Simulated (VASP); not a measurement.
Li3Dy, 4 atoms in the cell. It takes space group P4/mmm (No. 123, tetragonal). Conventional cell: a = 3.435 Å, b = 3.435 Å, c = 7.675 Å, α = 90.00°, β = 90.00°, γ = 90.00°. Within 3.9 Å of Li (site symmetry 4/mmm) lie 12 Li at 2.92 to 3.43 Å and 2 Dy at 3.84 Å. Within 3.9 Å of Li (site symmetry 4mm) lie 9 Li at 2.92 to 3.43 Å and 4 Dy at 3.28 Å. Within 4.3 Å of Dy (site symmetry 4/mmm) lie 10 Li at 3.28 to 3.84 Å and 4 Dy at 3.43 Å. The cell was generated, and may not be a known phase.

| Property | Result |
| --- | --- |
| Program | VASP 6.6.1 |
| Task | single point |
| Functional | PBE |
| Potentials or basis | VASP PAW PBE potentials, release 64 (Li_sv, Dy_3), 4f in core |
| Cutoff | 750 eV |
| k mesh | 6 × 6 × 2 |
| Occupations | gaussian, width 0.1 eV |
| Spin | no spin polarisation |
| Dipole correction | no |
| Further INCAR settings | ALGO = Normal; EDIFF = 1e-06; NBANDS = 17 |

Potentials or basis: VASP PAW PBE potentials, release 64 (Li_sv, Dy_3), 4f in core.

Launch:

```bash
$ cat potpaw_PBE.64/Li_sv/POTCAR potpaw_PBE.64/Dy_3/POTCAR > POTCAR
$ mpirun -np 1 vasp_std > vasp.out
```

Hardware: 1 thread of Intel(R) Xeon(R) 6975P-C (Granite Rapids) (shared host).

Question: Estimate the wall time of this run.

Answer: Run time: 18 s on 1 thread of Intel(R) Xeon(R) 6975P-C (Granite Rapids), with other jobs on the host, peak memory 0.28 GiB. Counts: scf iterations 12, k points 20.
